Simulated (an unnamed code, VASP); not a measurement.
## One calculation of Be2C, two programs

Contents of INCAR:

```
ALGO     = Normal         # electronic algorithm
EDIFF    = 1E-6           # SCF threshold, eV
ENCUT    = 600            # plane-wave cutoff, eV
GGA      = PS             # functional
GGA_COMPAT= False        
ISIF     = 2              # what is computed and relaxed
ISMEAR   = -1             # smearing method
LASPH    = True           # aspherical terms in the spheres
LCHARG   = True           # write CHGCAR
LELF     = True           # ELF
LREAL    = False          # projectors in reciprocal space
LVHAR    = True         
LWAVE    = False          # write WAVECAR
NBANDS   = 11             # bands
NELM     = 120            # most SCF steps
PREC     = Accurate       # precision mode
SIGMA    = 0.05           # smearing width, eV
```

The input KPOINTS:

```
k-points
0
Gamma
  11 11 11
```

The input POSCAR:

```
Be2C
1.0
    0.0000000000      2.2074617605      2.2074617605
    2.2074617605      0.0000000000      2.2074617605
    2.2074617605      2.2074617605      0.0000000000
C Be
1 2
Direct
    0.0000000000      0.0000000000      0.0000000000
    0.7500000000      0.7500000000      0.7500000000
    0.2500000000      0.2500000000      0.2500000000
```

input.yaml

```yaml
crystal:
  lattice:
    - [0.0, 2.2074617605, 2.2074617605]
    - [2.2074617605, 0.0, 2.2074617605]
    - [2.2074617605, 2.2074617605, 0.0]
  atoms:
    - { symbol: C, position: [0.0, 0.0, 0.0] }
    - { symbol: Be, position: [0.75, 0.75, 0.75] }
    - { symbol: Be, position: [0.25, 0.25, 0.25] }
kpoints:
  mp_grid: { grid: [11, 11, 11] }
scf:
  occupations: { method: fermi_dirac, width: 0.05 }
hamiltonian:
  xc: pbesol
  pseudopotentials: { kind: all_electron, lapw: { basis_error: 0.001 } }
output:
  forces: true
  stress: true
  eigenvalues: true
```

Change from the starting cell: volume scaled by 1.06.

Alike in both runs: task single point; functional PBEsol; k mesh 11 × 11 × 11; occupations fermi-dirac, width 0.05 eV; no spin polarisation.

|  | VASP | unnamed code |
| --- | --- | --- |
| version | VASP 6.6.1 | unnamed code |
| potentials or method | VASP PAW PBE potentials, release 64 (C, Be), cutoff 600 eV | all-electron LAPW, scalar-relativistic |

```csv
,VASP,unnamed code,unnamed code less VASP
gap on the k mesh at the Fermi level (eV),1.13,1.14,+0.010
least direct gap on the mesh (eV),3.98,3.98,+0.004
pressure (GPa),-12.5,-13.2,-0.60
```

VASP's potentials were made for PBE, not for PBEsol. The unnamed code ran all-electron here, and VASP with PAW potentials.

Time and hardware:

|  | VASP | unnamed code |
| --- | --- | --- |
| wall time | not given | 6.5 s |
| run on | 1 core | 2 threads |
| processor | Intel Xeon 8259CL | AMD EPYC 7571 |
| launch command | `mpirun -np 1 vasp_std > vasp.out` | `dft run input.yaml --threads 2 --pin off --max-ram 8192MiB --backend cpu --events-out ev --progress --plain --runs-dir out` |

Each time is that of a single run on a shared host, so it is rough. A time includes anything else that the run computed. The unnamed code was a development build. These times show the scale of the cost.
